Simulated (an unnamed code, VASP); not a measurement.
**One calculation of Sn4Se3, two programs**

```
CELL_PARAMETERS angstrom
4.23107 2.44281 3.45605
-4.23107 2.44281 3.45605
0.00000 -4.88562 3.45605
ATOMIC_POSITIONS crystal
Sn 0.00000 0.00000 0.50000
Sn 0.50000 0.00000 0.00000
Sn 0.00000 0.50000 0.00000
Sn 0.50000 0.50000 0.50000
Se 0.50000 0.50000 0.00000
Se 0.00000 0.50000 0.50000
Se 0.50000 0.00000 0.50000
```

Alike in both runs: functional PBE; k mesh 6 × 6 × 6; occupations gaussian, width 0.1 eV; no spin polarisation.

The unnamed code relaxed the structure, and its values are those at the end. VASP's run is a single point on that final structure, the one shown.

|  | VASP | unnamed code |
| --- | --- | --- |
| version | VASP 6.6.1 | unnamed code |
| potentials or method | VASP PAW PBE potentials, release 64 (Sn_d, Se) | scalar-relativistic, plane waves, PAW |
| plane-wave cutoff (eV) | 520 | 420 |
| valence electrons in the cell | 74 | 104 |

```csv
,VASP,unnamed code,unnamed code less VASP
gap on the k mesh at the Fermi level (eV),none,none,-
pressure (GPa),-0.1,0.0,+0.03
```

A gap of «none» marks a metal or a gap that the smearing closes. VASP's potentials hold 74 valence electrons a cell and the unnamed code's 104, so a difference there can come from the potentials and not from the codes.

Cost of the runs:

- unnamed code: 5.9 min of wall time on 1 thread of an Intel Xeon at 2.5 GHz (Skylake/Cascade Lake), started by `dft run input.yaml --threads 1 --pin off --max-ram 2560MiB --backend cpu --events-out ev --progress --plain --runs-dir out`.

Each time is that of a single run on a shared host, so it is rough. The unnamed code's time covers its whole relaxation, of 6 steps. The unnamed code was a development build. These times show the scale of the cost.
